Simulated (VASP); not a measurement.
# BaO in VASP: single point with PBE

Aim: the single point of BaO with PBE.

Program: VASP 6.6.1. These are calculated values, not measurements. Logs are shortened: lines on timing, memory, paths and dates and some standing lists are left out, and cuts for length are marked.

## (1) The cell of the first run

The cell holds a slab with vacuum, 8 atoms: a = 3.941 Å, b = 3.941 Å, c = 34.127 Å, α = 90.00°, β = 90.00°, γ = 90.00°.

## (2) Single point, PBE

Contents of INCAR:

```
PREC = Accurate
ENCUT = 520
EDIFF = 1E-6
ISMEAR = 0
SIGMA = 0.05
LREAL = False
LASPH = True
NELM = 120
ALGO = Normal
ISIF = 2
LWAVE = False
LCHARG = True
LDIPOL = True
IDIPOL = 3
DIPOL = 0.5 0.5 0.298
GGA = PE
LELF = True
LVHAR = True
LVACPOTAV = True
NBANDS = 42
GGA_COMPAT = False
NELMDL = -8
```

Contents of KPOINTS:

```
regular mesh
0
Gamma
  8 8 1
```

Contents of POSCAR:

```
BaO
1.0
    3.9414296021      0.0000000000      0.0000000000
    0.0000000000      3.9414296021      0.0000000000
    0.0000000000      0.0000000000     34.1268225829
Ba O
4 4
Direct
    0.0000000000      0.0000000000      0.1762726923
    0.5000000000      0.5000000000      0.2562052374
    1.0000000000      1.0000000000      0.3394491531
    0.5000000000      0.5000000000      0.4199938949
    0.5000000000      0.5000000000      0.1811190065
    0.0000000000      1.0000000000      0.2523440961
    0.5000000000      0.5000000000      0.3425693422
    0.0000000000      1.0000000000      0.4148649015
```

Potentials or basis: VASP PAW PBE potentials, release 64 (Ba_sv, O).

The run is started by

```console
$ cat potpaw_PBE.64/Ba_sv/POTCAR potpaw_PBE.64/O/POTCAR > POTCAR
$ mpirun -np 1 vasp_std > vasp.out
```

OUTCAR:

```text
PREC = Accurate
   ENCUT = 520
   EDIFF = 1E-6
   ISMEAR = 0
   LREAL = False
   LASPH = True
   NELM = 120
   ISIF = 2
   GGA = PE
   NELMDL = -8

 ion  position               nearest neighbor table
   1  0.000  0.000  0.176-   6 2.60   5 2.79   5 2.79   5 2.79   5 2.79   2 3.90   2 3.90   2 3.90
                             2 3.90
   2  0.500  0.500  0.256-   5 2.56   6 2.79   6 2.79   6 2.79   6 2.79   7 2.95   1 3.90   1 3.90
                             1 3.90   1 3.90   3 3.98   3 3.98   3 3.98   3 3.98
   3  0.000  0.000  0.339-   8 2.57   7 2.79   7 2.79   7 2.79   7 2.79   6 2.97   4 3.91   4 3.91
                             4 3.91   4 3.91   2 3.98   2 3.98   2 3.98   2 3.98
   4  0.500  0.500  0.420-   7 2.64   8 2.79   8 2.79   8 2.79   8 2.79   3 3.91   3 3.91   3 3.91
                             3 3.91
   5  0.500  0.500  0.181-   2 2.56   1 2.79   1 2.79   1 2.79   1 2.79
   6  0.000  0.000  0.252-   1 2.60   2 2.79   2 2.79   2 2.79   2 2.79   3 2.97
   7  0.500  0.500  0.343-   4 2.64   3 2.79   3 2.79   3 2.79   3 2.79   2 2.95
   8  0.000  0.000  0.415-   3 2.57   4 2.79   4 2.79   4 2.79   4 2.79

  LATTYP: Found a simple tetragonal cell.
 ALAT       =     3.9414296021
 C/A-ratio  =     8.6584884238

  Lattice vectors:

 A1 = (   3.9414296021,   0.0000000000,   0.0000000000)
 A2 = (   0.0000000000,   3.9414296021,   0.0000000000)
 A3 = (   0.0000000000,   0.0000000000,  34.1268225829)

Analysis of symmetry for initial positions (statically):
=====================================================================
 Subroutine PRICEL returns:
 Original cell was already a primitive cell.

 Routine SETGRP: Setting up the symmetry group for a
 simple tetragonal supercell.

 Subroutine GETGRP returns: Found  8 space group operations
 (whereof  8 operations were pure point group operations)
 out of a pool of 16 trial point group operations.

The static configuration has the point symmetry C_4v.

Analysis of symmetry for dynamics (positions and initial velocities):
=====================================================================
 Subroutine PRICEL returns:
 Original cell was already a primitive cell.

 Routine SETGRP: Setting up the symmetry group for a
 simple tetragonal supercell.

 Subroutine GETGRP returns: Found  8 space group operations
 (whereof  8 operations were pure point group operations)
 out of a pool of 16 trial point group operations.

The dynamic configuration has the point symmetry C_4v.

 Subroutine INISYM returns: Found  8 space group operations
 (whereof  8 operations are pure point group operations),
 and found     1 'primitive' translations

[... 110 lines left out ...]
   EFERMI =   0.00;   METHOD = LEGACY
   ISMEAR =     0;   SIGMA  =   0.05  broadening in eV -4-tet -1-fermi 0-gaus
   EFERMI_NEDOS =   21; number of points for ismear=-14 and -15
   IALGO  =     38    algorithm
   IMIX   =      4    mixing-type and parameters
     AMIX     =   0.40;   BMIX     =  1.00
     AMIX_MAG =   1.60;   BMIX_MAG =  1.00
  volume/ion in A,a.u.               =      66.27       447.21
  Fermi-wavevector in a.u.,A,eV,Ry     =   0.809097  1.528971  8.906880  0.654637
  Thomas-Fermi vector in A             =   1.918024
   LORBIT       =      0    0 simple, 1 ext, 2 COOP (PROOUT), +10 PAW based schemes
   GGA     = PE    functional components
   LHFCALC =     F    Hartree Fock is set to
   AEXX    =    0.0000 exact exchange contribution
   IVDW    =     0    specifies the selected vdW correction
   LEPSILON=     F    determine dielectric tensor
   LRPA    =     F    only Hartree local field effects (RPA)
 non-spin polarized calculation
 Gauss-broadening in eV      SIGMA  =   0.05
  energy-cutoff  :      520.00
  volume of cell :      530.16
 maximum number of plane-waves:     14415
 NGX is ok and might be reduce to    30
   NGX = 15   NGY = 15   NGZ =127

 number of electron      63.9999999 magnetization

 dipolmoment           0.000000      0.000000     -0.019357 electrons x Angstroem

 Free energy of the ion-electron system (eV)
  ---------------------------------------------------
  ext. energy  EPLUGINS =         0.00000000
  ---------------------------------------------------
  free energy    TOTEN  =       -46.64946282 eV

  energy without entropy =      -46.64946282  energy(sigma->0) =      -46.64946282

 E-fermi :  -1.1417     XC(G=0):  -3.5162

 val. band max:       -1.4546501325   @ k =   0.5000   0.5000   0.0000
 cond. band min:       0.4767488077   @ k =   0.0000   0.0000   0.0000
 fundamental gap:      1.9313989402
 Fermi energy:        -1.1416888067

 k-point     1 :       0.0000    0.0000    0.0000
  band No.  band energies     occupation
      1     -27.6180      2.00000
      2     -27.4067      2.00000
      3     -27.1870      2.00000
      4     -27.0316      2.00000
      5     -16.7385      2.00000
      6     -16.6751      2.00000
[... 664 lines left out ...]
     41       4.5438      0.00000
     42       4.7006      0.00000

------------------------ aborting loop because EDIFF is reached ----------------------------------------

  FORCE on cell =-STRESS in cart. coord.  units (eV):
  Direction    XX          YY          ZZ          XY          YZ          ZX
  --------------------------------------------------------------------------------------
  -------------------------------------------------------------------------------------
  Total       -0.8754474     -0.8754474      1.4447392      0.0000000      0.0000000     -0.0000000
  in kB       -2.6456797     -2.6456797      4.3661297      0.0000000      0.0000000     -0.0000000
  external PRESSURE =      -0.3084099 kB  Pullay stress =       0.0000000 kB

 VOLUME and BASIS-vectors are now :
 -----------------------------------------------------------------------------
  energy-cutoff  :      520.00
  volume of cell :      530.16
      direct lattice vectors                 reciprocal lattice vectors
     3.941429602  0.000000000  0.000000000     0.253715048  0.000000000  0.000000000
     0.000000000  3.941429602  0.000000000     0.000000000  0.253715048  0.000000000
     0.000000000  0.000000000 34.126822583     0.000000000  0.000000000  0.029302464

 POSITION                                       TOTAL-FORCE (eV/Angst)
 -----------------------------------------------------------------------------------
      0.00000      0.00000      6.01563         0.000000      0.000000     -0.181997
      1.97071      1.97071      8.74347         0.000000      0.000000      0.104418
      0.00000      0.00000     11.58432         0.000000      0.000000     -0.177372
      1.97071      1.97071     14.33306         0.000000      0.000000     -0.012602
      1.97071      1.97071      6.18102         0.000000      0.000000     -0.121038
      0.00000      0.00000      8.61170         0.000000      0.000000      0.083344
      1.97071      1.97071     11.69080        -0.000000     -0.000000      0.137356
      0.00000      0.00000     14.15802         0.000000      0.000000      0.167890
 -----------------------------------------------------------------------------------
    total drift:                                0.000000      0.000000      0.000556

  FREE ENERGIE OF THE ION-ELECTRON SYSTEM (eV)
  ---------------------------------------------------
  free  energy   TOTEN  =       -46.6494628230 eV

  energy  without entropy=      -46.6494628230  energy(sigma->0) =      -46.64946282

 vacuum level on the upper side and lower side of the slab         1.428         1.653
```

OSZICAR:

```text
N       E                     dE             d eps       ncg     rms          rms(c)
DAV:   1     0.706261652033E+03    0.70626E+03   -0.25644E+04  1324   0.120E+03
DAV:   2     0.564481650460E+02   -0.64981E+03   -0.61444E+03  1726   0.294E+02
DAV:   3    -0.547576003662E+02   -0.11121E+03   -0.10994E+03  1664   0.128E+02
[... 21 lines left out ...]
DAV:  25    -0.466494138295E+02   -0.66529E-04   -0.29986E-06  1188   0.382E-03    0.978E-04
DAV:  26    -0.466494489435E+02   -0.35114E-04   -0.16598E-06  1108   0.244E-03    0.535E-04
DAV:  27    -0.466494579394E+02   -0.89959E-05   -0.25578E-07  1008   0.135E-03    0.194E-04
DAV:  28    -0.466494619945E+02   -0.40551E-05   -0.23784E-07   938   0.985E-04    0.185E-04
DAV:  29    -0.466494628230E+02   -0.82843E-06   -0.64794E-08   976   0.626E-04
   1 F= -.46649463E+02 E0= -.46649463E+02  d E =-.852103E-20
```

stdout:

```text
POSCAR found type information on POSCAR BaO
 POSCAR found :  2 types and       8 ions
 scaLAPACK will be used
 LDA part: xc-table for (Slater+PW92), standard interpolation
 POSCAR, INCAR and KPOINTS ok, starting setup
 FFT: planning ... GRIDC
 FFT: planning ... GRID_SOFT
 FFT: planning ... GRID
 WAVECAR not read
 entering main loop
 -----------------------------------------------------------------------------
|                                                                             |
|           W    W    AA    RRRRR   N    N  II  N    N   GGGG   !!!           |
|           W    W   A  A   R    R  NN   N  II  NN   N  G    G  !!!           |
|           W    W  A    A  R    R  N N  N  II  N N  N  G       !!!           |
|           W WW W  AAAAAA  RRRRR   N  N N  II  N  N N  G  GGG   !            |
|           WW  WW  A    A  R   R   N   NN  II  N   NN  G    G                |
|           W    W  A    A  R    R  N    N  II  N    N   GGGG   !!!           |
|                                                                             |
|     Did not find any points to average over, which means that no vacuum     |
|     field-free region was found. Please increase the size of  your cell     |
|     in the dimension of the dipole correction to obtain accurate            |
|     workfunction values.                                                    |
|                                                                             |
 -----------------------------------------------------------------------------
```

It took 26 min on 1 thread of Intel Xeon 8259CL, shared host; peak memory 0.68 GiB.

Results:

| Item | Value |
| --- | --- |
| Free energy | -46.6495 eV |
| Largest force | 0.182 eV/Å |
| Band gap on the k mesh | 1.93 eV (least direct gap 2.01 eV) |

Forces on the atoms (eV/Å):
```
Ba   0.000  0.000 -0.182
Ba   0.000  0.000  0.104
Ba   0.000  0.000 -0.177
Ba   0.000  0.000 -0.013
O    0.000  0.000 -0.121
O    0.000  0.000  0.083
O    0.000  0.000  0.137
O    0.000  0.000  0.168
```

Caveat: spin-orbit coupling is left out, which moves the levels of the heavy elements.
